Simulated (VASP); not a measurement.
# ZnSe (I-4m2) in VASP: single point with PBEsol

Aim: the single point of ZnSe with PBEsol.

Program: VASP 6.6.1. These are calculated values, not measurements. Logs are shortened: lines on timing, memory, paths and dates and some standing lists are left out, and cuts for length are marked.

## 1. The cell of the first run

It takes space group I-4m2 (No. 119, tetragonal). Conventional cell: a = 3.973 Å, b = 3.973 Å, c = 5.652 Å, α = 90.00°, β = 90.00°, γ = 90.00°. Zn (site symmetry -4m2) has 4 Se at 2.44 Å within 3.2 Å. Se (site symmetry -4m2) has 4 Zn at 2.44 Å within 3.2 Å.

## 2. Single point, PBEsol

Contents of INCAR:

```
SYSTEM = ZnSe
PREC = Accurate ; ENCUT = 500
EDIFF = 1E-6 ; ISMEAR = 0
SIGMA = 0.01 ; LREAL = .False.
LASPH = .True. ; NELM = 120
ALGO = Normal ; ISIF = 2
LWAVE = .False. ; LCHARG = .True.
GGA = PS ; LELF = .True.
LVHAR = .True. ; NBANDS = 16
GGA_COMPAT = .False.
```

Contents of KPOINTS:

```
Automatic mesh
0
Gamma
  4 4 4
  0 0 0
```

Contents of POSCAR:

```
ZnSe
1.0
    0.0000000000      2.8090970710      2.8260349316
    2.8090970710      0.0000000000      2.8260349316
    2.8090970710      2.8090970710      0.0000000000
Zn Se
1 1
Direct
    0.0000000000      0.0000000000      0.0000000000
    0.2500000000      0.2500000000      0.2500000000
```

Potentials or basis: VASP PAW PBE potentials, release 64 (Zn, Se).

The run is started by

```console
$ cat potpaw_PBE.64/Zn/POTCAR potpaw_PBE.64/Se/POTCAR > POTCAR
$ mpirun -np 1 vasp_std > vasp.out
```

OUTCAR:

```text
SYSTEM = ZnSe
   PREC = Accurate
   ENCUT = 500
   EDIFF = 1E-6
   ISMEAR = 0
   LREAL = .False.
   LASPH = .True.
   NELM = 120
   ISIF = 2
   GGA = PS

 ion  position               nearest neighbor table
   1  0.000  0.000  0.000-   2 2.44   2 2.44   2 2.44   2 2.44
   2  0.250  0.250  0.250-   1 2.44   1 2.44   1 2.44   1 2.44

  LATTYP: Found a body centered tetragonal cell.
 ALAT       =     3.9726631758
 C/A-ratio  =     1.4227407694

  Lattice vectors:

 A1 = (  -2.8090970710,   0.0000000000,   2.8260349316)
 A2 = (   2.8090970710,   0.0000000000,   2.8260349316)
 A3 = (   0.0000000000,   2.8090970710,  -2.8260349316)

Analysis of symmetry for initial positions (statically):
=====================================================================
 Subroutine PRICEL returns:
 Original cell was already a primitive cell.

 Routine SETGRP: Setting up the symmetry group for a
 body centered tetragonal supercell.

 Subroutine GETGRP returns: Found  8 space group operations
 (whereof  8 operations were pure point group operations)
 out of a pool of 16 trial point group operations.

The static configuration has the point symmetry D_2d.

Analysis of symmetry for dynamics (positions and initial velocities):
=====================================================================
 Subroutine PRICEL returns:
 Original cell was already a primitive cell.

 Routine SETGRP: Setting up the symmetry group for a
 body centered tetragonal supercell.

 Subroutine GETGRP returns: Found  8 space group operations
 (whereof  8 operations were pure point group operations)
 out of a pool of 16 trial point group operations.

The dynamic configuration has the point symmetry D_2d.

 Subroutine INISYM returns: Found  8 space group operations
 (whereof  8 operations are pure point group operations),
 and found     1 'primitive' translations

----------------------------------------------------------------------------------------

                                     Primitive cell

  volume of cell :      44.6006

  direct lattice vectors                    reciprocal lattice vectors
     0.000000000  2.809097071  2.826034932    -0.177993137  0.177993137  0.176926334
     2.809097071  0.000000000  2.826034932     0.177993137 -0.177993137  0.176926334
     2.809097071  2.809097071  0.000000000     0.177993137  0.177993137 -0.176926334

  length of vectors
     3.984658052  3.984658052  3.972663176     0.307678471  0.307678471  0.307678471

  position of ions in fractional coordinates (direct lattice)
     0.000000000  0.000000000  0.000000000
     0.250000000  0.250000000  0.250000000

  ion indices of the primitive-cell ions
   primitive index   ion index
                 1           1
                 2           2

----------------------------------------------------------------------------------------

 KPOINTS: Automatic mesh

Automatic generation of k-mesh.
 Grid dimensions read from file:
 generate k-points for:    4    4    4

 Generating k-lattice:

  Cartesian coordinates                     Fractional coordinates (reciprocal lattice)
    -0.044498284  0.044498284  0.044231583     0.250000000  0.000000000  0.000000000
     0.044498284 -0.044498284  0.044231583     0.000000000  0.250000000  0.000000000
     0.044498284  0.044498284 -0.044231583     0.000000000  0.000000000  0.250000000

  Length of vectors
     0.076919618  0.076919618  0.076919618

  Shift w.r.t. Gamma in fractional coordinates (k-lattice)
     0.000000000  0.000000000  0.000000000

 Subroutine IBZKPT returns following result:
 ===========================================

 Found     13 irreducible k-points:

 Following reciprocal coordinates:
            Coordinates               Weight
  0.000000  0.000000  0.000000      1.000000
  0.250000 -0.000000  0.000000      8.000000
  0.500000 -0.000000  0.000000      4.000000
  0.250000  0.250000  0.000000      2.000000
  0.500000  0.250000  0.000000      8.000000
 -0.250000  0.250000  0.000000      4.000000
  0.500000  0.500000  0.000000      1.000000
  0.250000  0.000000  0.250000      4.000000
  0.500000 -0.000000  0.250000     16.000000
 -0.250000  0.000000  0.250000      8.000000
 -0.250000  0.500000  0.250000      4.000000
  0.500000  0.000000  0.500000      2.000000
 -0.250000  0.250000  0.500000      2.000000
   k-points           NKPTS =     13   k-points in BZ     NKDIM =     13   number of bands    NBANDS=     16
   number of dos      NEDOS =    301   number of ions     NIONS =      2
   total plane-waves  NPLWV =  27000
   dimension x,y,z NGX =    30 NGY =   30 NGZ =   30
   dimension x,y,z NGXF=    60 NGYF=   60 NGZF=   60
   ions per type =               1   1
   NGX,Y,Z   is equivalent  to a cutoff of  12.52, 12.52, 12.55 a.u.
   NGXF,Y,Z  is equivalent  to a cutoff of  25.03, 25.03, 25.11 a.u.
 SYSTEM =  ZnSe
   PREC   = accura    normal or accurate (medium, high low for compatibility)
   ISTART =      0    job   : 0-new  1-cont  2-samecut
   ICHARG =      2    charge: 1-file 2-atom 10-const
   ISPIN  =      1    spin polarized calculation?
   LNONCOLLINEAR =      F non collinear calculations
   LSORBIT =      F    spin-orbit coupling
   LASPH  =      T    aspherical Exc in radial PAW
   ENCUT  =  500.0 eV  36.75 Ry    6.06 a.u.   7.26  7.26  7.24*2*pi/ulx,y,z
   NELM   =    120;   NELMIN=  2; NELMDL= -5     # of ELM steps
   EDIFF  = 0.1E-05   stopping-criterion for ELM
   LREAL  =      F    real-space projection
   EDIFFG = 0.1E-04   stopping-criterion for IOM
   NSW    =      0    number of steps for IOM
   IBRION =     -1    ionic relax: 0-MD 1-quasi-New 2-CG
   NFREE  =      0    steps in history (QN), initial steepest desc. (CG)
   ISIF   =      2    stress and relaxation
   ISYM   =      2    0-nonsym 1-usesym 2-fastsym
   POTIM  = 0.5000    time-step for ionic-motion
   TEBEG  =    0.0;   TEEND  =   0.0 temperature during run
   PSTRESS=    0.0 pullay stress
   NELECT =      18.0000    total number of electrons
   NUPDOWN=      -1.0000    fix difference up-down
   EMIN   =  10.00;   EMAX   =-10.00  energy-range for DOS
   EFERMI =   0.00;   METHOD = LEGACY
   ISMEAR =     0;   SIGMA  =   0.01  broadening in eV -4-tet -1-fermi 0-gaus
   EFERMI_NEDOS =   21; number of points for ismear=-14 and -15
   IALGO  =     38    algorithm
   IMIX   =      4    mixing-type and parameters
     AMIX     =   0.40;   BMIX     =  1.00
     AMIX_MAG =   1.60;   BMIX_MAG =  1.00
  volume/ion in A,a.u.               =      22.30       150.49
  Fermi-wavevector in a.u.,A,eV,Ry     =   1.209814  2.286217 19.914171  1.463650
  Thomas-Fermi vector in A             =   2.345380
   LORBIT       =      0    0 simple, 1 ext, 2 COOP (PROOUT), +10 PAW based schemes
   GGA     = PS    functional components
   LHFCALC =     F    Hartree Fock is set to
   AEXX    =    0.0000 exact exchange contribution
   IVDW    =     0    specifies the selected vdW correction
   LEPSILON=     F    determine dielectric tensor
   LRPA    =     F    only Hartree local field effects (RPA)
 non-spin polarized calculation
 Gauss-broadening in eV      SIGMA  =   0.01
  energy-cutoff  :      500.00
  volume of cell :       44.60
 maximum number of plane-waves:      1158
 NGX is ok and might be reduce to    30

 number of electron      17.9999996 magnetization

 Free energy of the ion-electron system (eV)
  ---------------------------------------------------
  ext. energy  EPLUGINS =         0.00000000
  ---------------------------------------------------
  free energy    TOTEN  =        -6.69913925 eV

  energy without entropy =       -6.69913925  energy(sigma->0) =       -6.69913925

 E-fermi :   1.7599     XC(G=0):  -9.6054

 val. band max:        1.7043704519   @ k =   0.0000   0.0000   0.0000
 cond. band min:       2.9331740581   @ k =   0.0000   0.0000   0.0000
 fundamental gap:      1.2288036062
 Fermi energy:         1.7598601378

 k-point     1 :       0.0000    0.0000    0.0000
  band No.  band energies     occupation
      1     -11.7180      2.00000
      2      -4.9687      2.00000
      3      -4.9658      2.00000
      4      -4.9658      2.00000
      5      -4.5807      2.00000
      6      -4.5794      2.00000
[... 8 lines left out ...]
     15      13.0918      0.00000
     16      13.2040      0.00000

 k-point     2 :       0.2500   -0.0000    0.0000
  band No.  band energies     occupation
      1     -11.3356      2.00000
      2      -4.9157      2.00000
      3      -4.9124      2.00000
      4      -4.9113      2.00000
      5      -4.5801      2.00000
      6      -4.5801      2.00000
[... 8 lines left out ...]
     15      12.0786      0.00000
     16      12.2458      0.00000

 k-point     3 :       0.5000   -0.0000    0.0000
  band No.  band energies     occupation
      1     -10.8806      2.00000
      2      -4.8776      2.00000
      3      -4.8738      2.00000
      4      -4.5612      2.00000
      5      -4.5596      2.00000
      6      -4.4131      2.00000
[... 8 lines left out ...]
     15      14.7855      0.00000
     16      14.8366      0.00000

 k-point     4 :       0.2500    0.2500    0.0000
  band No.  band energies     occupation
      1     -11.2105      2.00000
      2      -4.9905      2.00000
      3      -4.8497      2.00000
      4      -4.8497      2.00000
      5      -4.6097      2.00000
      6      -4.5543      2.00000
[... 8 lines left out ...]
     15      14.0735      0.00000
     16      15.4091      0.00000
[... 115 lines left out ...]
 k-point    11 :      -0.2500    0.5000    0.2500
  band No.  band energies     occupation
      1     -10.5918      2.00000
      2      -4.8525      2.00000
      3      -4.7483      2.00000
      4      -4.6173      2.00000
      5      -4.6107      2.00000
      6      -4.2605      2.00000
[... 8 lines left out ...]
     15      15.4967      0.00000
     16      15.7433      0.00000

 k-point    12 :       0.5000    0.0000    0.5000
  band No.  band energies     occupation
      1     -10.5924      2.00000
      2      -4.9552      2.00000
      3      -4.7039      2.00000
      4      -4.6983      2.00000
      5      -4.5284      2.00000
      6      -4.3911      2.00000
[... 8 lines left out ...]
     15      15.6582      0.00000
     16      16.1040      0.00000

 k-point    13 :      -0.2500    0.2500    0.5000
  band No.  band energies     occupation
      1     -10.5873      2.00000
      2      -4.8500      2.00000
      3      -4.7525      2.00000
      4      -4.6203      2.00000
      5      -4.6108      2.00000
      6      -4.2585      2.00000
[... 8 lines left out ...]
     15      15.5943      0.00000
     16      15.7876      0.00000

------------------------ aborting loop because EDIFF is reached ----------------------------------------

  FORCE on cell =-STRESS in cart. coord.  units (eV):
  Direction    XX          YY          ZZ          XY          YZ          ZX
  --------------------------------------------------------------------------------------
  -------------------------------------------------------------------------------------
  Total        0.2370727      0.2370727      0.1754335      0.0000000     -0.0000000      0.0000000
  in kB        8.5163033      8.5163033      6.3020521      0.0000000     -0.0000000      0.0000000
  external PRESSURE =       7.7782196 kB  Pullay stress =       0.0000000 kB

 VOLUME and BASIS-vectors are now :
 -----------------------------------------------------------------------------
  energy-cutoff  :      500.00
  volume of cell :       44.60
      direct lattice vectors                 reciprocal lattice vectors
     0.000000000  2.809097071  2.826034932    -0.177993137  0.177993137  0.176926334
     2.809097071  0.000000000  2.826034932     0.177993137 -0.177993137  0.176926334
     2.809097071  2.809097071  0.000000000     0.177993137  0.177993137 -0.176926334

 POSITION                                       TOTAL-FORCE (eV/Angst)
 -----------------------------------------------------------------------------------
      0.00000      0.00000      0.00000        -0.000000     -0.000000      0.000000
      1.40455      1.40455      1.41302         0.000000      0.000000      0.000000
 -----------------------------------------------------------------------------------
    total drift:                                0.000000      0.000000     -0.000000

  FREE ENERGIE OF THE ION-ELECTRON SYSTEM (eV)
  ---------------------------------------------------
  free  energy   TOTEN  =        -6.6991392513 eV

  energy  without entropy=       -6.6991392513  energy(sigma->0) =       -6.69913925
```

Run time: 15 s. Hardware: 1 thread of Intel Xeon 8259CL, shared host; peak memory 0.17 GiB.

What came out:

```yaml
Free_energy: -6.6991 eV
Pressure: 0.8 GPa
Band_gap_on_the_k_mesh: 1.23 eV
```

Stress tensor (GPa, compression positive):
```
0.85 0.00 0.00
0.00 0.85 0.00
0.00 0.00 0.63
```

Caveat: the k points lie up to 0.48 Å⁻¹ apart; the PAW data sets were made with another functional, which shifts forces and pressure a little.
